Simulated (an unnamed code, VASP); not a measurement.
# TaH: VASP beside the unnamed code

File INCAR:

```
SYSTEM = TaH
PREC     = Accurate       ! precision mode
ENCUT    = 500            ! plane-wave cutoff, eV
EDIFF    = 1E-7           ! SCF threshold, eV
ISMEAR   = 0              ! smearing method
SIGMA    = 0.2            ! smearing width, eV
LREAL    = .False.        ! projectors in reciprocal space
LASPH    = .True.         ! aspherical terms in the spheres
NELM     = 120            ! most SCF steps
ALGO     = Normal         ! electronic algorithm
ISIF     = 3              ! what is computed and relaxed
LWAVE    = .False.        ! write WAVECAR
LCHARG   = .False.        ! write CHGCAR
GGA      = PE             ! functional
IBRION   = 2              ! ionic algorithm
NSW      = 36             ! ionic steps
EDIFFG   = -0.08          ! ionic threshold
GGA_COMPAT= .False.      
NELMIN   = 4
```

File KPOINTS:

```
regular mesh
0
Gamma
  7 7 5
  0 0 0
```

Contents of POSCAR:

```
TaH
1.0
    3.0044185800      0.0000000000      0.0000000000
   -1.5022092900      2.6019028100      0.0000000000
    0.0000000000      0.0000000000      3.7020001500
Ta H
1 1
Direct
    0.0000000000      0.0000000000      0.5000000000
    0.6666666700      0.3333333300      0.0000000000
```

Input for the unnamed code:

```yaml
crystal:
  lattice:
    - [3.00441858, 0.0, 0.0]
    - [-1.50220929, 2.60190281, 0.0]
    - [0.0, 0.0, 3.70200015]
  atoms:
    - { symbol: Ta, position: [0.0, 0.0, 0.5] }
    - { symbol: H, position: [0.66666667, 0.33333333, 0.0] }
basis:
  ecutwfc: 420
kpoints:
  mp_grid: { grid: [7, 7, 5] }
hamiltonian:
  xc: pbe
scf:
  occupations: { method: gaussian, width: 0.2 }
  lower_state_search: "off"
output:
  forces: true
  stress: true
  eigenvalues: true
relax:
  adjacent_minimum: "off"
  f_tol: 0.08
  max_steps: 16
  cell: { stress_tol: 0.8 }
```

Alike in both runs: task relaxation of cell and atoms; functional PBE; k mesh 7 × 7 × 5; occupations gaussian, width 0.2 eV; no spin polarisation.

|  | VASP | unnamed code |
| --- | --- | --- |
| version | VASP 6.6.1 | unnamed code |
| potentials or method | VASP PAW PBE potentials, release 64 (Ta_pv, H), cutoff 500 eV | scalar-relativistic, plane waves, PAW |
| valence electrons in the cell | 12 | 14 |

```tsv
	VASP	unnamed code	unnamed code less VASP
gap on the k mesh at the Fermi level, each at its own relaxed structure (eV)	none	none	-
relaxed volume (Å³/atom)	10.78	10.75	-0.026
relaxed cell length with the largest relative difference (Å)	2.823	2.816	-0.0072
```

A gap of «none» marks a metal or a gap that the smearing closes. VASP's potentials hold 12 valence electrons a cell and the unnamed code's 14, so a difference there can come from the potentials and not from the codes.

Spin-orbit coupling is off throughout. Noted on VASP's run: the volume moved by over 15 %.

How long it took:

|  | VASP | unnamed code |
| --- | --- | --- |
| wall time | not given | 8.5 s |
| run on | 1 core | 1 thread |
| processor | Intel Xeon 6975P-C (Granite Rapids) | AMD EPYC 7R43 (Zen 3) |
| launch command | `mpirun -np 1 vasp_std > vasp.out` | `dft run input.yaml --threads 1 --pin off --max-ram 2560MiB --backend cpu --events-out ev --progress --plain --runs-dir out` |

Each run was timed once on a shared host, so it is rough. The unnamed code's time covers its whole relaxation, of 9 steps. The unnamed code was a development build.
